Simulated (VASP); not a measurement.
# BN (F-43m) in VASP: G0W0 quasiparticle levels with PBE

Aim: the G0W0 quasiparticle levels of BN with PBE.

Program: VASP 6.6.1. These are calculated values, not measurements. Logs are shortened: lines on timing, memory, paths and dates and some standing lists are left out, and cuts for length are marked.

## (1) The cell of the first run

Symmetry: F-43m, No. 216, cubic system. The conventional cell has a = 3.754 Å, b = 3.754 Å, c = 3.754 Å, α = 90.00°, β = 90.00°, γ = 90.00°. Within 2.2 Å of B (site symmetry -43m) lie 4 N at 1.63 Å. N (site symmetry -43m) has 4 B at 1.63 Å within 2.2 Å.

## (2) G0W0 quasiparticle levels, PBE

Input file POSCAR:

```
BN
1.0
    0.0000000000      1.8770184676      1.8770184676
    1.8770184676      0.0000000000      1.8770184676
    1.8770184676      1.8770184676      0.0000000000
B N
1 1
Direct
    0.0000000000      0.0000000000      0.0000000000
    0.2500000000      0.2500000000      0.2500000000
```

Input file INCAR.step1:

```
SYSTEM = BN
ALGO     = Normal         ! electronic algorithm
EDIFF    = 1E-8           ! SCF threshold, eV
ENCUT    = 500            ! plane-wave cutoff, eV
GGA      = PE             ! functional
ISMEAR   = 0              ! smearing method
LASPH    = .TRUE.         ! aspherical terms in the spheres
LCHARG   = .FALSE.        ! write CHGCAR
LREAL    = .FALSE.        ! projectors in reciprocal space
LWAVE    = .TRUE.         ! write WAVECAR
NELM     = 100            ! most SCF steps
PREC     = Accurate       ! precision mode
SIGMA    = 0.01           ! smearing width, eV
```

Input file INCAR.step2:

```
SYSTEM = BN
ALGO     = Exact          ! electronic algorithm
EDIFF    = 1E-8           ! SCF threshold, eV
ENCUT    = 500            ! plane-wave cutoff, eV
GGA      = PE             ! functional
ISMEAR   = 0              ! smearing method
ISTART   = 1            
LASPH    = .TRUE.         ! aspherical terms in the spheres
LCHARG   = .FALSE.        ! write CHGCAR
LOPTICS  = .TRUE.         ! frequency-dependent dielectric function
LREAL    = .FALSE.        ! projectors in reciprocal space
LWAVE    = .TRUE.         ! write WAVECAR
NBANDS   = 59             ! bands
NELM     = 1              ! most SCF steps
PREC     = Accurate       ! precision mode
SIGMA    = 0.01           ! smearing width, eV
```

Input file INCAR.step3:

```
SYSTEM = BN
ALGO     = EVGW0          ! electronic algorithm
EDIFF    = 1E-8           ! SCF threshold, eV
ENCUT    = 500            ! plane-wave cutoff, eV
ENCUTGW  = 150.0          ! cutoff of the response function
GGA      = PE             ! functional
ISMEAR   = 0              ! smearing method
ISTART   = 1            
LASPH    = .TRUE.         ! aspherical terms in the spheres
LCHARG   = .FALSE.        ! write CHGCAR
LREAL    = .FALSE.        ! projectors in reciprocal space
LWAVE    = .FALSE.        ! write WAVECAR
NBANDS   = 59             ! bands
NBANDSGW = 12           
NELMGW   = 1            
NOMEGA   = 48             ! frequency points
PREC     = Accurate       ! precision mode
PRECFOCK = Fast         
SIGMA    = 0.01           ! smearing width, eV
```

Input file KPOINTS:

```
k-points
0
G
  6 6 6
  0 0 0
```

Potentials or basis: VASP PAW PBE potentials, release 64 (B_GW, N_GW).

Command:

```console
cat potpaw_PBE.64/B_GW/POTCAR potpaw_PBE.64/N_GW/POTCAR > POTCAR
cp INCAR.step1 INCAR
mpirun -np 1 vasp_std > vasp.out
cp INCAR.step2 INCAR
mpirun -np 1 vasp_std > vasp.out
cp INCAR.step3 INCAR
mpirun -np 1 vasp_std > vasp.out
```

OUTCAR:

```text
SYSTEM = BN
   EDIFF = 1E-8
   ENCUT = 500
   ENCUTGW = 150.0
   GGA = PE
   ISMEAR = 0
   ISTART = 1
   LASPH = .TRUE.
   LREAL = .FALSE.
   NELMGW = 1
   PREC = Accurate
   PRECFOCK = Fast

 ion  position               nearest neighbor table
   1  0.000  0.000  0.000-   2 1.63   2 1.63   2 1.63   2 1.63
   2  0.250  0.250  0.250-   1 1.63   1 1.63   1 1.63   1 1.63

  LATTYP: Found a face centered cubic cell.
 ALAT       =     3.7540369352

  Lattice vectors:

 A1 = (   0.0000000000,   1.8770184676,   1.8770184676)
 A2 = (   1.8770184676,   0.0000000000,   1.8770184676)
 A3 = (   1.8770184676,   1.8770184676,   0.0000000000)

Analysis of symmetry for initial positions (statically):
=====================================================================
 Subroutine PRICEL returns:
 Original cell was already a primitive cell.

 Routine SETGRP: Setting up the symmetry group for a
 face centered cubic supercell.

 Subroutine GETGRP returns: Found 24 space group operations
 (whereof 24 operations were pure point group operations)
 out of a pool of 48 trial point group operations.

The static configuration has the point symmetry T_d .

Analysis of symmetry for dynamics (positions and initial velocities):
=====================================================================
 Subroutine PRICEL returns:
 Original cell was already a primitive cell.

 Routine SETGRP: Setting up the symmetry group for a
 face centered cubic supercell.

 Subroutine GETGRP returns: Found 24 space group operations
 (whereof 24 operations were pure point group operations)
 out of a pool of 48 trial point group operations.

The dynamic configuration has the point symmetry T_d .

 Subroutine INISYM returns: Found 24 space group operations
 (whereof 24 operations are pure point group operations),
 and found     1 'primitive' translations

----------------------------------------------------------------------------------------

                                     Primitive cell

  volume of cell :      13.2262

  direct lattice vectors                    reciprocal lattice vectors
     0.000000000  1.877018468  1.877018468    -0.266379904  0.266379904  0.266379904
     1.877018468  0.000000000  1.877018468     0.266379904 -0.266379904  0.266379904
     1.877018468  1.877018468  0.000000000     0.266379904  0.266379904 -0.266379904

  length of vectors
     2.654504974  2.654504974  2.654504974     0.461383529  0.461383529  0.461383529

  position of ions in fractional coordinates (direct lattice)
     0.000000000  0.000000000  0.000000000
     0.250000000  0.250000000  0.250000000

  ion indices of the primitive-cell ions
   primitive index   ion index
                 1           1
                 2           2

----------------------------------------------------------------------------------------

 KPOINTS: k-points

Automatic generation of k-mesh.
 Grid dimensions read from file:
 generate k-points for:    6    6    6

 Generating k-lattice:

  Cartesian coordinates                     Fractional coordinates (reciprocal lattice)
    -0.044396651  0.044396651  0.044396651     0.166666667  0.000000000  0.000000000
     0.044396651 -0.044396651  0.044396651     0.000000000  0.166666667  0.000000000
     0.044396651  0.044396651 -0.044396651     0.000000000  0.000000000  0.166666667

  Length of vectors
     0.076897255  0.076897255  0.076897255

  Shift w.r.t. Gamma in fractional coordinates (k-lattice)
     0.000000000  0.000000000  0.000000000

 Subroutine IBZKPT returns following result:
 ===========================================

 Found     16 irreducible k-points:

 Following reciprocal coordinates:
            Coordinates               Weight
  0.000000  0.000000  0.000000      1.000000
  0.166667  0.000000  0.000000      8.000000
  0.333333  0.000000  0.000000      8.000000
  0.500000  0.000000  0.000000      4.000000
  0.166667  0.166667  0.000000      6.000000
  0.333333  0.166667  0.000000     24.000000
[... 8 lines left out ...]
 -0.333333  0.333333  0.166667     24.000000
 -0.333333  0.500000  0.166667     12.000000
   k-points           NKPTS =     16   k-points in BZ     NKDIM =    216   number of bands    NBANDS=     59
   number of dos      NEDOS =    301   number of ions     NIONS =      2
   total plane-waves  NPLWV =   8000
   dimension x,y,z NGX =    20 NGY =   20 NGZ =   20
   dimension x,y,z NGXF=    40 NGYF=   40 NGZF=   40
   ions per type =               1   1
   NGX,Y,Z   is equivalent  to a cutoff of  12.53, 12.53, 12.53 a.u.
   NGXF,Y,Z  is equivalent  to a cutoff of  25.05, 25.05, 25.05 a.u.
 SYSTEM =  BN
   PREC   = accura    normal or accurate (medium, high low for compatibility)
   ISTART =      1    job   : 0-new  1-cont  2-samecut
   ICHARG =      0    charge: 1-file 2-atom 10-const
   ISPIN  =      1    spin polarized calculation?
   LNONCOLLINEAR =      F non collinear calculations
   LSORBIT =      F    spin-orbit coupling
   LASPH  =      T    aspherical Exc in radial PAW
   ENCUT  =  500.0 eV  36.75 Ry    6.06 a.u.   4.84  4.84  4.84*2*pi/ulx,y,z
   NELM   =     60;   NELMIN=  2; NELMDL=  0     # of ELM steps
   EDIFF  = 0.1E-07   stopping-criterion for ELM
   LREAL  =      F    real-space projection
   EDIFFG = 0.1E-06   stopping-criterion for IOM
   NSW    =      0    number of steps for IOM
   IBRION =     -1    ionic relax: 0-MD 1-quasi-New 2-CG
   NFREE  =      0    steps in history (QN), initial steepest desc. (CG)
   ISIF   =      0    stress and relaxation
   ISYM   =      3    0-nonsym 1-usesym 2-fastsym
   POTIM  = 0.5000    time-step for ionic-motion
   TEBEG  =    0.0;   TEEND  =   0.0 temperature during run
   PSTRESS=    0.0 pullay stress
   NELECT =       8.0000    total number of electrons
   NUPDOWN=      -1.0000    fix difference up-down
   EMIN   =  10.00;   EMAX   =-10.00  energy-range for DOS
   EFERMI =   0.00;   METHOD = LEGACY
   ISMEAR =     0;   SIGMA  =   0.01  broadening in eV -4-tet -1-fermi 0-gaus
   EFERMI_NEDOS =   21; number of points for ismear=-14 and -15
   IALGO  =     38    algorithm
   IMIX   =      4    mixing-type and parameters
     AMIX     =   0.40;   BMIX     =  1.00
     AMIX_MAG =   1.60;   BMIX_MAG =  1.00
  volume/ion in A,a.u.               =       6.61        44.63
  Fermi-wavevector in a.u.,A,eV,Ry     =   1.384500  2.616326 26.080194  1.916840
  Thomas-Fermi vector in A             =   2.508998
   LORBIT       =      0    0 simple, 1 ext, 2 COOP (PROOUT), +10 PAW based schemes
   GGA     = PE    functional components
   LHFCALC =     T    Hartree Fock is set to
   PRECFOCK=fast      Normal, Fast or Accurate (Low or Medium for compatibility)
   ENCUT4O =  -1.0   cutoff for four orbital integrals eV
   NKREDX  =     1    reduce k-point grid by
   NKREDY  =     1    reduce k-point grid by
   NKREDZ  =     1    reduce k-point grid by
   AEXX    =    1.0000 exact exchange contribution
   HFSCREEN=    0.0000 screening length (either q_TF or 0.3 A-1)
   HFSCREENC=   0.0000 screening length for correlation (either q_TF or 0.3 A-1)
   ENCUTFOCK=  -1.0 apply spherical cutoff to Coloumb kernel
   IVDW    =     0    specifies the selected vdW correction
   LEPSILON=     F    determine dielectric tensor
   LRPA    =     F    only Hartree local field effects (RPA)
   LRPAFORCE           =     F    calculate RPA forces
   ENCUTGW             = 150.0    cutoff for response function in eV
   ENCUTGWSOFT         = 120.0    soft cutoff for Coulomb kernel in GW response function in eV
   ENCUTLF             =  -1.0    cutoff for local field effects
   NELMGW              =     1    number of iterations in solving QP/BSE equation
   NELMHF              =     1    number of iterations in the inner HF iteration
   NKREDLFX            =     1    NKREDLFY  =   1   NKREDLFZ  =   1
 non-spin polarized calculation
 Gauss-broadening in eV      SIGMA  =   0.01
  energy-cutoff  :      500.00
  volume of cell :       13.23
 maximum number of plane-waves:       347
  NGX = 12; NGY = 12; NGZ = 12
   NGX =  9   NGY =  9   NGZ =  9
 maximum number of plane-waves:        64

 QP shifts <psi_nk| G(iteration)W_0 |psi_nk>: iteration 1
 for sc-GW calculations column KS-energies equals QP-energies in previous step
 and V_xc(KS)=  KS-energies - (<T + V_ion + V_H > + <T+V_H+V_ion>^1  + <V_x>^1)

 k-point   1 :       0.0000    0.0000    0.0000
  band No.  KS-energies  QP-energies   sigma(KS)   V_xc(KS)     V^pw_x(r,r')   Z            occupation Imag(sigma)

      1     -12.8771     -14.7635     -17.6900     -15.2447     -25.9530       0.7714       2.0000       1.4326
      2       6.1260       5.3880     -18.8192     -17.9148     -21.3947       0.8161       2.0000       0.0882
      3       6.1260       5.3880     -18.8192     -17.9148     -21.3947       0.8161       2.0000       0.0882
      4       6.1260       5.3880     -18.8192     -17.9148     -21.3947       0.8161       2.0000       0.0882
      5      14.4064      15.6592     -11.8608     -13.3849      -6.6961       0.8220       0.0000      -0.1049
      6      14.4064      15.6592     -11.8608     -13.3849      -6.6961       0.8220       0.0000      -0.1049
      7      14.4064      15.6592     -11.8608     -13.3849      -6.6961       0.8220       0.0000      -0.1049
      8      14.6920      15.8052     -13.7709     -15.1474      -8.5008       0.8087       0.0000      -0.1150
      9      28.8115      29.1820     -10.4996     -10.9708      -3.1800       0.7862       0.0000      -0.5829
     10      32.5596      33.6681     -11.4145     -12.7457      -5.1174       0.8327       0.0000      -0.6048
     11      32.5596      33.6681     -11.4145     -12.7457      -5.1174       0.8327       0.0000      -0.6048
     12      33.1208      33.7957      -9.7777     -10.5739      -2.8443       0.8477       0.0000      -1.0903

 k-point   2 :       0.1667    0.0000    0.0000
  band No.  KS-energies  QP-energies   sigma(KS)   V_xc(KS)     V^pw_x(r,r')   Z            occupation Imag(sigma)

      1     -12.2698     -14.1062     -17.7405     -15.3729     -25.8973       0.7756       2.0000       1.3568
      2       3.3303       2.2800     -17.8613     -16.5581     -20.9501       0.8059       2.0000       0.1058
      3       5.5758       4.7789     -18.5318     -17.5529     -21.1815       0.8140       2.0000       0.0901
      4       5.5758       4.7789     -18.5318     -17.5529     -21.1815       0.8140       2.0000       0.0901
      5      14.4515      15.5673     -12.6282     -13.9920      -7.4739       0.8182       0.0000      -0.1077
      6      15.2157      16.5324     -12.1322     -13.7426      -6.7980       0.8176       0.0000      -0.1119
      7      15.2157      16.5324     -12.1322     -13.7426      -6.7980       0.8176       0.0000      -0.1119
      8      16.8686      18.2683     -13.9107     -15.6607      -8.2549       0.7998       0.0000      -0.1327
      9      28.5987      29.0540     -10.0401     -10.6131      -2.9298       0.7947       0.0000      -0.5367
     10      29.1023      29.8969     -10.6017     -11.5616      -4.3781       0.8278       0.0000      -0.4821
     11      29.1023      29.8969     -10.6017     -11.5616      -4.3781       0.8278       0.0000      -0.4821
     12      31.9826      32.5442     -10.4189     -11.1115      -3.0562       0.8109       0.0000      -0.9425
[... 196 lines left out ...]
      1      -8.1840      -9.6527     -18.9820     -17.0354     -26.4320       0.7545       2.0000       0.8081
      2      -2.0150      -3.4997     -16.4772     -14.5520     -20.9158       0.7712       2.0000       0.2008
      3       0.5888      -0.7308     -17.1887     -15.5203     -20.9783       0.7910       2.0000       0.1427
      4       2.1339       0.9888     -17.1890     -15.7608     -20.4587       0.8018       2.0000       0.1155
      5      15.1517      16.2314     -12.5230     -13.8366      -7.4700       0.8218       0.0000      -0.1093
      6      16.8393      18.0553     -12.2563     -13.7596      -6.4934       0.8090       0.0000      -0.1350
      7      19.4550      21.0447     -14.2136     -16.2544      -7.7807       0.7789       0.0000      -0.1820
      8      21.0313      22.5440     -12.7731     -14.7339      -5.7704       0.7715       0.0000      -0.2334
      9      23.2430      24.2579     -11.7358     -12.9946      -5.6456       0.8062       0.0000      -0.2125
     10      29.8961      31.1709     -11.9466     -13.5608      -4.2724       0.7898       0.0000      -0.7246
     11      32.4931      33.4463     -11.2600     -12.4367      -4.0292       0.8101       0.0000      -0.8196
     12      36.9056      37.7561     -10.4047     -11.4296      -3.2115       0.8298       0.0000      -1.0795

 k-point  16 :      -0.3333    0.5000    0.1667
  band No.  KS-energies  QP-energies   sigma(KS)   V_xc(KS)     V^pw_x(r,r')   Z            occupation Imag(sigma)

      1      -7.7917      -9.2203     -19.1381     -17.2329     -26.5106       0.7498       2.0000       0.7567
      2      -1.4509      -2.9690     -17.0063     -15.0421     -21.4609       0.7729       2.0000       0.1901
      3       0.5753      -0.7153     -17.0273     -15.3970     -20.7541       0.7917       2.0000       0.1400
      4       0.6735      -0.5695     -16.5511     -14.9891     -20.0463       0.7958       2.0000       0.1321
      5      13.4813      14.4369     -12.2917     -13.4484      -7.4785       0.8261       0.0000      -0.0985
      6      17.1982      18.3213     -12.3200     -13.6978      -6.8128       0.8151       0.0000      -0.1256
      7      19.8065      21.2731     -12.9819     -14.8588      -6.3317       0.7814       0.0000      -0.2006
      8      21.4180      22.9333     -13.0306     -14.9909      -6.1599       0.7730       0.0000      -0.2281
      9      24.1040      25.5051     -13.6940     -15.5131      -6.6396       0.7702       0.0000      -0.3037
     10      29.9930      31.2830     -11.6912     -13.3243      -4.0060       0.7899       0.0000      -0.7371
     11      34.5986      35.5026     -11.1602     -12.2643      -3.9521       0.8188       0.0000      -0.9537
     12      37.3955      38.5226     -10.9616     -12.3406      -3.6492       0.8174       0.0000      -1.0471
```

It took 57 s on 1 thread of Intel Xeon Platinum 8259CL at 2.50GHz (Skylake/Cascade Lake), shared host; peak memory 0.23 GiB.

Results:

```
Quasiparticle gap                                   : 5.75 eV
Least direct quasiparticle gap                      : 10.27 eV
Band gap of the starting levels on the mesh         : 4.33 eV
Least direct gap of the starting levels on the mesh : 8.28 eV
```

Caveat: the k points lie up to 0.48 Å⁻¹ apart; bands, screening cutoff and mesh are small and nothing is extrapolated, so the quasiparticle values aren't converged.
